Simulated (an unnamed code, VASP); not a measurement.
Two plane-wave programs on MnO2

```
Mn O
1.0
     4.45570    0.00000    0.00000
     0.00000    4.45570    0.00000
     0.00000    0.00000    2.94334
Mn O
2 4
Direct
  0.00000 0.00000 0.00000
  0.50000 0.50000 0.50000
  0.30609 0.30609 0.00000
  0.19391 0.80609 0.50000
  0.69391 0.69391 0.00000
  0.80609 0.19391 0.50000
```

Alike in both runs: functional PBE; k mesh 8 × 8 × 12; occupations gaussian, width 0.1 eV; collinear spin; Hubbard terms Mn d U = 3.9 eV.

The unnamed code relaxed the structure, and its values are those at the end. VASP's run is a single point on that final structure, the one shown.

|  | VASP | unnamed code |
| --- | --- | --- |
| version | VASP 6.6.1 | unnamed code |
| potentials or method | VASP PAW PBE potentials, release 64 (Mn_pv, O) | scalar-relativistic, plane waves, PAW |
| plane-wave cutoff (eV) | 520 | 420 |
| valence electrons in the cell | 50 | 54 |

```csv
,VASP,unnamed code,unnamed code less VASP
gap on the k mesh at the Fermi level (eV),none,none,-
pressure (GPa),0.7,0.0,-0.68
rms of the force components (eV/Å),0.012,0.000,-0.0114
net moment per atom (μB),1.01,1.01,-0.001
size of the moment on the site where the two differ most (μB),3.12,2.78,-0.347
```

Site moments also hang on the region over which each program counts them. The programs project onto different local orbitals, so the same U acts differently, and such runs can settle in different states. A gap of «none» marks a metal or a gap that the smearing closes. VASP's potentials hold 50 valence electrons a cell and the unnamed code's 54, so a difference there can come from the potentials and not from the codes. The unnamed code's warnings: filled band counts differ across k points.

Run times:

- unnamed code: 81 s of wall time on 2 threads of an Arm Neoverse V1, started by `dft run input.yaml --threads 2 --pin off --max-ram 5120MiB --backend cpu --events-out ev --progress --plain --runs-dir out`.

Each time is that of a single run on a shared host, so it is rough. The unnamed code's time covers its whole relaxation, of 4 steps. The unnamed code was a development build.
